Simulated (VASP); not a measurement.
# Ba3PrBr (Pm-3m) in VASP: single point with PBE

Aim: the single point of Ba3PrBr with PBE.

Program: VASP 6.6.1. These are calculated values, not measurements. Logs are shortened: lines on timing, memory, paths and dates and some standing lists are left out, and cuts for length are marked.

### Step 1. The cell of the first run

It takes space group Pm-3m (No. 221, cubic). Conventional cell: a = 6.462 Å, b = 6.462 Å, c = 6.462 Å, α = 90.00°, β = 90.00°, γ = 90.00°. Within 4.3 Å of Ba (site symmetry 4/mmm) lie 2 Pr at 3.23 Å. Pr (site symmetry m-3m) has 6 Ba at 3.23 Å within 4.3 Å.

### Step 2. Single point, PBE

Contents of INCAR:

```
PREC = Accurate ; ENCUT = 600
EDIFF = 1E-6 ; ISMEAR = 0
SIGMA = 0.1 ; LREAL = F
LASPH = T ; NELM = 200
ALGO = Normal ; ISIF = 2
LWAVE = F ; LCHARG = F
GGA = PE ; NBANDS = 33
GGA_COMPAT = F ; LMAXMIX = 6
```

Contents of KPOINTS:

```
Automatic mesh
0
Gamma
  6 6 6
  0.5 0.5 0.5
```

Contents of POSCAR:

```
Ba3PrBr
1.0
    6.4623020594      0.0000000000      0.0000000000
    0.0000000000      6.4623020594      0.0000000000
    0.0000000000      0.0000000000      6.4623020594
Ba Pr Br
3 1 1
Direct
    0.5000000000      0.0000000000      0.0000000000
    0.0000000000      0.0000000000      0.5000000000
    0.0000000000      0.5000000000      0.0000000000
    0.0000000000      0.0000000000      0.0000000000
    0.5000000000      0.5000000000      0.5000000000
```

Potentials or basis: VASP PAW PBE potentials, release 64 (Ba_sv, Pr, Br).

Launch:

```
$ cat potpaw_PBE.64/Ba_sv/POTCAR potpaw_PBE.64/Pr/POTCAR potpaw_PBE.64/Br/POTCAR > POTCAR
$ mpirun -np 1 vasp_std > vasp.out
```

OUTCAR:

```text
PREC = Accurate
   ENCUT = 600
   EDIFF = 1E-6
   ISMEAR = 0
   LREAL = F
   LASPH = T
   NELM = 200
   ISIF = 2
   GGA = PE

 ion  position               nearest neighbor table
   1  0.500  0.000  0.000-   4 3.23   4 3.23   2 4.57   2 4.57   3 4.57   2 4.57   3 4.57   3 4.57
                             2 4.57   3 4.57
   2  0.000  0.000  0.500-   4 3.23   4 3.23   1 4.57   1 4.57   3 4.57   3 4.57   3 4.57   3 4.57
                             1 4.57   1 4.57
   3  0.000  0.500  0.000-   4 3.23   4 3.23   1 4.57   2 4.57   1 4.57   2 4.57   2 4.57   2 4.57
                             1 4.57   1 4.57
   4  0.000  0.000  0.000-   1 3.23   2 3.23   3 3.23   2 3.23   3 3.23   1 3.23
   5  0.500  0.500  0.500-

  LATTYP: Found a simple cubic cell.
 ALAT       =     6.4623020594

  Lattice vectors:

 A1 = (   6.4623020594,   0.0000000000,   0.0000000000)
 A2 = (   0.0000000000,   6.4623020594,   0.0000000000)
 A3 = (   0.0000000000,   0.0000000000,   6.4623020594)

Analysis of symmetry for initial positions (statically):
=====================================================================
 Subroutine PRICEL returns:
 Original cell was already a primitive cell.

 Routine SETGRP: Setting up the symmetry group for a
 simple cubic supercell.

 Subroutine GETGRP returns: Found 48 space group operations
 (whereof 48 operations were pure point group operations)
 out of a pool of 48 trial point group operations.

The static configuration has the point symmetry O_h .

Analysis of symmetry for dynamics (positions and initial velocities):
=====================================================================
 Subroutine PRICEL returns:
 Original cell was already a primitive cell.

 Routine SETGRP: Setting up the symmetry group for a
 simple cubic supercell.

 Subroutine GETGRP returns: Found 48 space group operations
 (whereof 48 operations were pure point group operations)
 out of a pool of 48 trial point group operations.

The dynamic configuration has the point symmetry O_h .

 Subroutine INISYM returns: Found 48 space group operations
 (whereof 48 operations are pure point group operations),
 and found     1 'primitive' translations

----------------------------------------------------------------------------------------

                                     Primitive cell

  volume of cell :     269.8744

[... 78 lines left out ...]
   NELM   =    200;   NELMIN=  2; NELMDL= -5     # of ELM steps
   EDIFF  = 0.1E-05   stopping-criterion for ELM
   LREAL  =      F    real-space projection
   EDIFFG = 0.1E-04   stopping-criterion for IOM
   NSW    =      0    number of steps for IOM
   IBRION =     -1    ionic relax: 0-MD 1-quasi-New 2-CG
   NFREE  =      0    steps in history (QN), initial steepest desc. (CG)
   ISIF   =      2    stress and relaxation
   ISYM   =      2    0-nonsym 1-usesym 2-fastsym
   POTIM  = 0.5000    time-step for ionic-motion
   TEBEG  =    0.0;   TEEND  =   0.0 temperature during run
   PSTRESS=    0.0 pullay stress
   NELECT =      50.0000    total number of electrons
   NUPDOWN=      -1.0000    fix difference up-down
   EMIN   =  10.00;   EMAX   =-10.00  energy-range for DOS
   EFERMI =   0.00;   METHOD = LEGACY
   ISMEAR =     0;   SIGMA  =   0.10  broadening in eV -4-tet -1-fermi 0-gaus
   EFERMI_NEDOS =   21; number of points for ismear=-14 and -15
   IALGO  =     38    algorithm
   IMIX   =      4    mixing-type and parameters
     AMIX     =   0.40;   BMIX     =  1.00
     AMIX_MAG =   1.60;   BMIX_MAG =  1.00
  volume/ion in A,a.u.               =      53.97       364.24
  Fermi-wavevector in a.u.,A,eV,Ry     =   0.933278  1.763639 11.850775  0.871007
  Thomas-Fermi vector in A             =   2.059963
   LORBIT       =      0    0 simple, 1 ext, 2 COOP (PROOUT), +10 PAW based schemes
   GGA     = PE    functional components
   LHFCALC =     F    Hartree Fock is set to
   AEXX    =    0.0000 exact exchange contribution
   IVDW    =     0    specifies the selected vdW correction
   LEPSILON=     F    determine dielectric tensor
   LRPA    =     F    only Hartree local field effects (RPA)
 non-spin polarized calculation
 Gauss-broadening in eV      SIGMA  =   0.10
  energy-cutoff  :      600.00
  volume of cell :      269.87
 maximum number of plane-waves:      9036
 NGX is ok and might be reduce to    54

 number of electron      49.9999998 magnetization

 Free energy of the ion-electron system (eV)
  ---------------------------------------------------
  ext. energy  EPLUGINS =         0.00000000
  ---------------------------------------------------
  free energy    TOTEN  =       -11.08619432 eV

  energy without entropy =      -10.94073446  energy(sigma->0) =      -11.01346439

 E-fermi :   1.9559     XC(G=0):  -7.3004

 val. band max:        1.9557044197   @ k =   0.4167   0.4167   0.2500
 cond. band min:       1.9605250379   @ k =   0.4167   0.2500   0.2500
 fundamental gap:      0.0048206182
 Fermi energy:         1.9559354631

 k-point     1 :       0.0833    0.0833    0.0833
  band No.  band energies     occupation
      1     -33.8428      2.00000
      2     -26.7667      2.00000
      3     -26.7531      2.00000
      4     -26.7531      2.00000
      5     -16.2662      2.00000
      6     -16.2658      2.00000
[... 349 lines left out ...]
     32       2.7738      0.00000
     33       2.7738      0.00000

------------------------ aborting loop because EDIFF is reached ----------------------------------------

  FORCE on cell =-STRESS in cart. coord.  units (eV):
  Direction    XX          YY          ZZ          XY          YZ          ZX
  --------------------------------------------------------------------------------------
  -------------------------------------------------------------------------------------
  Total       -1.0723188     -1.0723188     -1.0723188     -0.0000000     -0.0000000      0.0000000
  in kB       -6.3660894     -6.3660894     -6.3660894     -0.0000000     -0.0000000      0.0000000
  external PRESSURE =      -6.3660894 kB  Pullay stress =       0.0000000 kB

 VOLUME and BASIS-vectors are now :
 -----------------------------------------------------------------------------
  energy-cutoff  :      600.00
  volume of cell :      269.87
      direct lattice vectors                 reciprocal lattice vectors
     6.462302059  0.000000000  0.000000000     0.154743618  0.000000000  0.000000000
     0.000000000  6.462302059  0.000000000     0.000000000  0.154743618  0.000000000
     0.000000000  0.000000000  6.462302059     0.000000000  0.000000000  0.154743618

 POSITION                                       TOTAL-FORCE (eV/Angst)
 -----------------------------------------------------------------------------------
      3.23115      0.00000      0.00000         0.000000      0.000000      0.000000
      0.00000      0.00000      3.23115         0.000000      0.000000      0.000000
      0.00000      3.23115      0.00000         0.000000      0.000000      0.000000
      0.00000      0.00000      0.00000         0.000000      0.000000      0.000000
      3.23115      3.23115      3.23115         0.000000      0.000000      0.000000
 -----------------------------------------------------------------------------------
    total drift:                                0.000000     -0.000000      0.000000

  FREE ENERGIE OF THE ION-ELECTRON SYSTEM (eV)
  ---------------------------------------------------
  free  energy   TOTEN  =       -11.0861943190 eV

  energy  without entropy=      -10.9407344576  energy(sigma->0) =      -11.01346439
```

Run time: 5.2 min. Hardware: 1 thread of Intel Xeon 8481C, shared host; peak memory 0.46 GiB.

What came out:

| Property | Result |
| --- | --- |
| Free energy | -11.0862 eV |
| Pressure | -0.6 GPa |
| Band gap on the k mesh | zero (bands 25 and 26 overlap by 0.21 eV) |

Caveat: spin-orbit coupling is left out, which moves the levels of the heavy elements; the run has no spin polarisation; semilocal functionals describe open f shells poorly, which spoils levels, moments and volumes. Spin polarisation is off, so any magnetic state and its effect on volume and gap are missing.
